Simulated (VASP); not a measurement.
Crystal: V.

```
V
1.0
     2.46252    0.00000    0.00000
     0.00000    2.46252    0.00000
     0.00000    0.00000    2.46252
V
1
Direct
  0.00000 0.00000 0.00000
```

This isn't the form of V at room conditions, which is bcc.

| Quantity | Value |
| --- | --- |
| Program | VASP 6.6.1 |
| Task | relaxation of cell and atoms |
| Functional | LDA |
| Potentials or basis | VASP PAW LDA potentials, release 64 (V_sv) |
| Cutoff | 500 eV |
| k mesh | 13 × 13 × 13 |
| Occupations | fermi-dirac, width 0.1 eV |
| Spin | no spin polarisation |

At the start: pressure -13.3 GPa; volume 14.93 Å³/atom.

Q: How do energy, volume and symmetry change on relaxing?

A: Over 4 steps the energy falls by 61.7 meV/atom and the volume is 13.54 Å³/atom (-9.3 %); space group Pm-3m (No. 221, to 0.1 Å) before and after.

Step by step:
```tsv
step	energy change (eV)	largest force (eV/Å)	pressure (GPa)	volume (Å³)
1	0.0000	0.0000	-13.27	14.93
2	-0.0052	0.0000	17.15	12.42
3	-0.0617	0.0000	-0.22	13.57
4	-0.0617	0.0000	0.08	13.54
```

Final structure:
```
V
1.0
     2.38371    0.00000    0.00000
     0.00000    2.38371    0.00000
     0.00000    0.00000    2.38371
V
1
Cartesian
  0.0000 0.0000 0.0000
```

Cost: the LDA cell relaxation behind this needed 26 s of wall time on one MPI rank of Intel Xeon 8481C. Command: `mpirun -np 1 vasp_std > vasp.out`. The host was shared with other jobs, which can slow a run.
